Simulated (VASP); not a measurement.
Runs of VASP 6.6.1 on Al. The structure is that of space group I4/mmm (No. 139), or close to it. The cells are those of the table. 

```tsv
level	cell	gap on the mesh (eV)	pressure (GPa)
PBEsol	a = 2.747 Å, angles 111.7, 111.7, 105.1°, 1 atom	none	3.3
PBEsol	a = 2.710 Å, angles 107.3, 107.3, 113.9°, 1 atom	none	7.4
RPBE+D4	a = 2.710 Å, angles 107.3, 107.3, 113.9°, 1 atom	none	(a)
PBEsol	a = 2.787 Å, angles 112.8, 112.8, 103.0°, 1 atom	none	0.1
PBEsol	a = 2.676 Å, angles 112.9, 112.9, 102.7°, 1 atom	none	(b)
PBEsol	a = 2.716 Å, angles 114.1, 114.1, 100.6°, 1 atom	none	7.7
```

Alike in all rows: task single point; potentials or basis VASP PAW PBE potentials, release 64 (Al); no spin polarisation; k mesh 26 × 26 × 26; cutoff (eV) 500; smearing gaussian 0.15 eV.

Question: Estimate the missing entries.

Answer: (a) 3.5; (b) 12.2.

Caveats: the PAW data sets were made with another functional, which shifts forces and pressure a little; the cell stands under pressure (at least some runs); the stress differs along the axes, from -2 to 4 GPa (at least some runs); the stress differs along the axes, from 10 to 17 GPa (at least some runs); the stress differs along the axes, from 5 to 14 GPa (at least some runs).

A gap of «none» marks levels without a gap at the run's occupations.

Wall time of the runs: RPBE+D4 single point, 91 s; PBEsol single point (5 runs), 80 s to 2.3 min each. They ran on one MPI rank of Intel Xeon (Emerald Rapids) or Intel Xeon 8481C. Launch command: `mpirun -np 1 vasp_std > vasp.out`. The times give a sense of scale, and aren't a controlled comparison. The hosts were shared with other jobs.
